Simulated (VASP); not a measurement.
Wanted: the native input for a VASP 6.6.1 run.

| Item | Value |
| --- | --- |
| Task | single point |
| Functional | PBE |
| Potentials or basis | VASP PAW PBE potentials, release 64 (Hg, Te) |
| Cutoff | 520 eV |
| k mesh | 16 × 16 × 16 |
| Occupations | gaussian, width 0.15 eV |
| Spin | no spin polarisation |
| Dipole correction | no |
| Further INCAR settings | ALGO = Normal; EDIFF = 1e-06; NBANDS = 16 |

The structure of HgTe lies in POSCAR:

```
HgTe
1.0
    0.0000000000      3.3247980766      3.4079180285
    3.3247980766      0.0000000000      3.4079180285
    3.3247980766      3.3247980766      0.0000000000
Hg Te
1 1
Direct
    0.0000000000      0.0000000000      0.0000000000
    0.7500000000      0.7500000000      0.7500000000
```

This cell differs from its parent crystal: strain +0.000 along x and y, +0.025 along z.

The input as run:

INCAR

```
SYSTEM = HgTe
ALGO = Normal
EDIFF = 1E-6
ENCUT = 520
GGA = PE
ISIF = 2
ISMEAR = 0
LASPH = .TRUE.
LCHARG = .FALSE.
LREAL = .FALSE.
LWAVE = .FALSE.
NBANDS = 16
NELM = 100
PREC = Accurate
SIGMA = 0.15
```

KPOINTS

```
k-points
0
G
  16 16 16
  0 0 0
```

Potentials or basis: VASP PAW PBE potentials, release 64 (Hg, Te).

Launch:

```bash
$ cat potpaw_PBE.64/Hg/POTCAR potpaw_PBE.64/Te/POTCAR > POTCAR
$ mpirun -np 1 vasp_std > vasp.out
```

Results of the run:

| Quantity | Value |
| --- | --- |
| Pressure | -0.7 GPa |
| Band gap on the k mesh | zero (filled and empty bands touch) |

Caveat: the cell differs from its parent crystal (strain +0.000 along x and y, +0.025 along z); semilocal functionals underestimate gaps, and a narrow one can read as zero; spin-orbit coupling is left out, which moves the levels of the heavy elements.

It took 3.8 min on 1 thread of Intel(R) Xeon(R) Platinum 8259CL CPU @ 2.50GHz (Skylake/Cascade Lake) (shared host), peak memory 0.55 GiB.
